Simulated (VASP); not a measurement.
Set up this calculation in VASP 6.6.1, as the native input.

* Task: single point
* Functional: PBE
* Potentials or basis: VASP PAW PBE potentials, release 64 (K_sv, Cl)
* Cutoff: 520 eV
* k mesh: 6 × 6 × 6
* Occupations: gaussian, width 0.05 eV
* Spin: no spin polarisation
* Dipole correction: no
* Further INCAR settings: ALGO = Normal; EDIFF = 1e-07; NBANDS = 24

The structure of KCl lies in POSCAR:

```
KCl
1.0
    0.0000000000     -3.3014263759     -2.9664990624
   -3.3014263759      0.0000000000     -2.9664990624
    3.3014263759      3.3014263759     -5.9329981249
K Cl
2 2
Direct
   -0.0313512625      0.0404157595      0.0000000000
    0.5313512625      0.4595842405      0.5000000000
    0.7500000000      0.7500000000      0.7500000000
    0.2500000000      0.2500000000      0.2500000000
```

This cell differs from its parent crystal: atoms displaced along a vibrational mode, the cell strained.

The input as run:

INCAR

```
  PREC = Accurate
  ENCUT = 520
  EDIFF = 1E-7
  ISMEAR = 0
  SIGMA = 0.05
  LREAL = F
  LASPH = T
  NELM = 60
  ALGO = Normal
  ISIF = 2
  LWAVE = F
  LCHARG = F
  GGA = PE
  NBANDS = 24
```

KPOINTS

```
regular mesh
0
Gamma
  6 6 6
```

Potentials or basis: VASP PAW PBE potentials, release 64 (K_sv, Cl).

The run is started by

```sh
$ cat potpaw_PBE.64/K_sv/POTCAR potpaw_PBE.64/Cl/POTCAR > POTCAR
$ mpirun -np 1 vasp_std > vasp.out
```

It gave:

```yaml
Pressure: 0.8 GPa
Largest_force: 0.139 eV/Å
Band_gap_on_the_k_mesh: 4.99 eV
```

Caveat: the cell differs from its parent crystal (atoms displaced along a vibrational mode, the cell strained).

Run time: 3.5 min on 1 thread of Intel(R) Xeon(R) Platinum 8488C (Sapphire Rapids), on a shared host, peak memory 0.44 GiB.
